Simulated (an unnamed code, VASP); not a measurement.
## Si3As: VASP beside the unnamed code

```
CELL_PARAMETERS angstrom
0.00000 3.45977 3.45977
3.45977 0.00000 3.45977
3.45977 3.45977 0.00000
ATOMIC_POSITIONS crystal
Si 0.25000 0.25000 0.25000
Si 0.50000 0.50000 0.50000
Si 0.75000 0.75000 0.75000
As 0.00000 0.00000 0.00000
```

Alike in both runs: task single point; functional PBE; k mesh 4 × 4 × 4; occupations gaussian, width 0.1 eV; no spin polarisation.

```csv
,VASP,unnamed code
version,VASP 6.6.1,unnamed code
potentials or method,"VASP PAW PBE potentials, release 64 (Si, As)","scalar-relativistic, plane waves, PAW"
plane-wave cutoff (eV),520,420
valence electrons in the cell,17,27
```

```tsv
	VASP	unnamed code	unnamed code less VASP
gap on the k mesh at the Fermi level (eV)	none	none	-
pressure (GPa)	-14.8	-14.8	-0.01
```

A gap of «none» marks a metal or a gap that the smearing closes. VASP's potentials hold 17 valence electrons a cell and the unnamed code's 27, so a difference there can come from the potentials and not from the codes.

The k mesh is coarse, so the values compare programs but aren't converged.

How long it took:

- unnamed code: 0.65 s of wall time on 1 thread of an AMD EPYC 9R45 (Zen 5), started by `dft run input.yaml --threads 1 --pin off --max-ram 2560MiB --backend cpu --events-out ev --progress --plain --runs-dir out`.

Each run was timed once on a host shared with other jobs, which can slow it. A time includes anything else that the run computed. The unnamed code was a development build. These times show the scale of the cost.
